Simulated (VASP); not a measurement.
Wanted: the native input for a VASP 6.6.1 run.

```yaml
Task: relaxation of the atoms
Functional: LDA
Potentials_or_basis: VASP PAW LDA potentials, release 64 (Ti_sv, Li_sv)
Cutoff: 520 eV
k_mesh: 3 × 2 × 4
Occupations: fermi-dirac, width 0.15 eV
Spin: no spin polarisation
Dipole_correction: no
Further_INCAR_settings: ALGO = Normal; EDIFF = 1e-06; IBRION = 2; EDIFFG = -0.03; NSW = 80
```

The structure of LiTi12 (a cell with a defect) lies in POSCAR:

```
LiTi12
1.0
    5.9000000000      0.0000000000      0.0000000000
   -4.4250000000      7.6643250000      0.0000000000
    0.0000000000      0.0000000000      4.6846000000
Ti Li
12 1
Direct
    0.0000000000      0.0000000000      0.0000000000
    0.1666667000      0.2222222000      0.5000000000
    0.0000000000      0.3333333000      0.0000000000
    0.1666667000      0.5555556000      0.5000000000
    0.0000000000      0.6666667000      0.0000000000
    0.1666667000      0.8888889000      0.5000000000
    0.5000000000      0.0000000000      0.0000000000
    0.6666667000      0.2222222000      0.5000000000
    0.5000000000      0.3333333000      0.0000000000
    0.6666667000      0.5555556000      0.5000000000
    0.5000000000      0.6666667000      0.0000000000
    0.6666667000      0.8888889000      0.5000000000
    0.1620806000      0.5514150000      0.9063857000
```

The input as run:

INCAR

```
SYSTEM = LiTi12
PREC = Accurate
ENCUT = 520
EDIFF = 1E-6
ISMEAR = -1
SIGMA = 0.15
LREAL = .False.
LASPH = .True.
NELM = 100
ALGO = Normal
ISIF = 2
LWAVE = .False.
LCHARG = .False.
IBRION = 2
NSW = 80
EDIFFG = -0.03
KPAR = 4
```

KPOINTS

```
Automatic mesh
0
Gamma
  3 2 4
  0 0 0
```

Potentials or basis: VASP PAW LDA potentials, release 64 (Ti_sv, Li_sv).

The run is started by

```sh
$ cat potpaw_LDA.64/Ti_sv/POTCAR potpaw_LDA.64/Li_sv/POTCAR > POTCAR
$ mpirun -np 4 vasp_std > vasp.out
```

It gave:

| Quantity | Value |
| --- | --- |
| Energy gained by relaxing | 392.7 meV/atom |
| Ionic steps | 38 |
| Largest force after relaxing | 0.026 eV/Å |
| Band gap on the k mesh | zero (an odd number of electrons rules out a gap without spin polarisation) |

Caveat: the k points lie up to 0.41 Å⁻¹ apart, too coarse for converged energies and pressures of a metal.

Wall time 35 min on 4 MPI ranks on Intel(R) Xeon(R) 6975P-C (Granite Rapids), on a shared host, peak memory 0.38 GiB a rank.
